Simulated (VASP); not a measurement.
**InBiSe4: single point with PBE**

InBiSe4:

```
In Bi Se
1.0
     4.13204    0.00000    0.00000
    -2.06602    3.57845    0.00000
     0.00000    0.00000   10.66924
In Bi Se
1 1 4
Direct
  0.00000 0.00000 0.00000
  0.00000 0.00000 0.50000
  0.33333 0.66667 0.13693
  0.66667 0.33333 0.86307
  0.33333 0.66667 0.66430
  0.66667 0.33333 0.33570
```

```
Program             : VASP 6.6.1
Task                : single point
Functional          : PBE
Potentials or basis : VASP PAW PBE potentials, release 64 (In_d, Bi_d, Se)
Cutoff              : 500 eV
k mesh              : 6 × 6 × 2
Occupations         : gaussian, width 0.1 eV
Spin                : no spin polarisation
```

```
Pressure               : 0.0 GPa
Largest force          : 0.153 eV/Å
Band gap on the k mesh : zero (bands 26 and 27 overlap by 0.68 eV)
```

Forces on the atoms (eV/Å):
```
In   0.000  0.000  0.000
Bi   0.000  0.000  0.000
Se   0.000  0.000  0.140
Se   0.000  0.000 -0.140
Se   0.000  0.000 -0.153
Se   0.000  0.000  0.153
```

Stress tensor (GPa, compression positive):
```
 0.21  0.00  0.00
 0.00  0.21  0.00
 0.00  0.00 -0.30
```

Levels at points of the mesh, in eV from the Fermi level:
```
           k point  band 23  band 24  band 25  band 26  band 27  band 28  band 29  band 30
(0.00, 0.00, 0.00)    -0.96    -0.73    -0.42    -0.42    -0.24     1.89     2.17     2.40
(0.50, 0.00, 0.00)    -1.82    -1.54    -1.50     0.01     0.59     2.36     2.68     3.19
(0.00, 0.00, 0.50)    -0.76    -0.76    -0.60    -0.60     0.57     1.00     2.49     2.49
(0.50, 0.00, 0.50)    -0.89    -0.80    -0.75    -0.72    -0.25     1.22     3.22     3.47
```

Run time: 91 s on 1 thread of Intel Xeon 8481C, on a shared host, peak memory 0.29 GiB.

Caveat: spin-orbit coupling is left out, which moves the levels of the heavy elements.
